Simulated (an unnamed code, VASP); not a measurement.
**Two plane-wave programs on PdS2**

INCAR

```
SYSTEM = PdS2
PREC     = Accurate       ! precision mode
ENCUT    = 400            ! plane-wave cutoff, eV
EDIFF    = 1E-6           ! SCF threshold, eV
ISMEAR   = 0              ! smearing method
SIGMA    = 0.05           ! smearing width, eV
LREAL    = .FALSE.        ! projectors in reciprocal space
LASPH    = .TRUE.         ! aspherical terms in the spheres
NELM     = 120            ! most SCF steps
ALGO     = Normal         ! electronic algorithm
ISIF     = 2              ! what is computed and relaxed
LWAVE    = .FALSE.        ! write WAVECAR
LCHARG   = .FALSE.        ! write CHGCAR
LDIPOL   = .TRUE.       
IDIPOL   = 3            
DIPOL    = 0.5 0.5 0.500
GGA      = PE             ! functional
IVDW     = 12             ! dispersion correction
NBANDS   = 18             ! bands
GGA_COMPAT= .FALSE.      
NELMDL   = -8
```

File KPOINTS:

```
regular mesh
0
G
  36 36 1
  0 0 0
```

Contents of POSCAR:

```
PdS2
1.0
    3.5101612371      0.0000000000      0.0000000000
   -1.7550806186      3.0398888027      0.0000000000
    0.0000000000      0.0000000000     22.5141061412
Pd S
1 2
Direct
    0.0000000000      0.0000000000      0.4999997431
    0.3333333333      0.6666666667      0.5558340208
    0.6666666667      0.3333333333      0.4441659792
```

Input for the unnamed code:

```yaml
crystal:
  lattice:
    - [3.5101612371, 0.0, 0.0]
    - [-1.7550806186, 3.0398888027, 0.0]
    - [0.0, 0.0, 22.5141061412]
  atoms:
    - { symbol: Pd, position: [0.0, 0.0, 0.4999997431] }
    - { symbol: S, position: [0.3333333333, 0.6666666667, 0.5558340208] }
    - { symbol: S, position: [0.6666666667, 0.3333333333, 0.4441659792] }
basis:
  ecutwfc: 420.0
  fft_grid_basis: typed
kpoints:
  mp_grid: { grid: [36, 36, 1] }
hamiltonian:
  xc: pbe
  dispersion: d3bj
  pseudopotentials: { kind: paw }
scf:
  occupations: { method: gaussian, width: 0.05 }
output:
  forces: true
  eigenvalues: true
  band_densities:
    - { e_range: [-2.6, -1.8] }
    - { e_range: [-1.8, -1.2] }
    - { e_range: [-1.2, -0.85] }
    - { e_range: [-0.85, 0.0] }
    - { e_range: [0.0, 0.85] }
    - { e_range: [0.85, 1.2] }
    - { e_range: [1.2, 1.8] }
    - { e_range: [1.8, 2.4] }
  band_residual_tolerance: 1.0e-05
  write_potential: true
  elf: true
  write_density: true
  volumetric_format: npy
efield:
  axis: 3
  dipole_correction: true
  ramp_width: 0.04
checkpoint:
  read: start.run
  write: ck
  compress: false
  write_wavefunctions: false
  write_every: 100000
```

Alike in both runs: task single point; functional PBE; dispersion D3(BJ); k mesh 36 × 36 × 1; occupations gaussian, width 0.05 eV; no spin polarisation.

```csv
,VASP,unnamed code
version,VASP 6.6.1,unnamed code
potentials or method,"VASP PAW PBE potentials, release 64 (Pd, S)","scalar-relativistic, plane waves, PAW"
plane-wave cutoff (eV),400,420
valence electrons in the cell,22,30
```

```tsv
	VASP	unnamed code	unnamed code less VASP
gap on the k mesh at the Fermi level (eV)	1.22	1.22	+0.008
rms of the force components (eV/Å)	0.005	0.008	+0.0036
```

Atom by atom the forces differ by 0.013 eV/Å (rms over components). VASP's potentials hold 22 valence electrons a cell and the unnamed code's 30, so a difference there can come from the potentials and not from the codes.

Run times:

- unnamed code: 133 s of wall time on 1 thread of an Arm Neoverse V1, started by `dft run input.yaml --threads 1 --pin off --max-ram 2211MiB --backend cpu --events-out ev --progress --plain --runs-dir out`.

Each time is that of a single run on a shared host, so it is rough. A run may also have computed things that aren't shown. The unnamed code was a development build. These times show the scale of the cost.
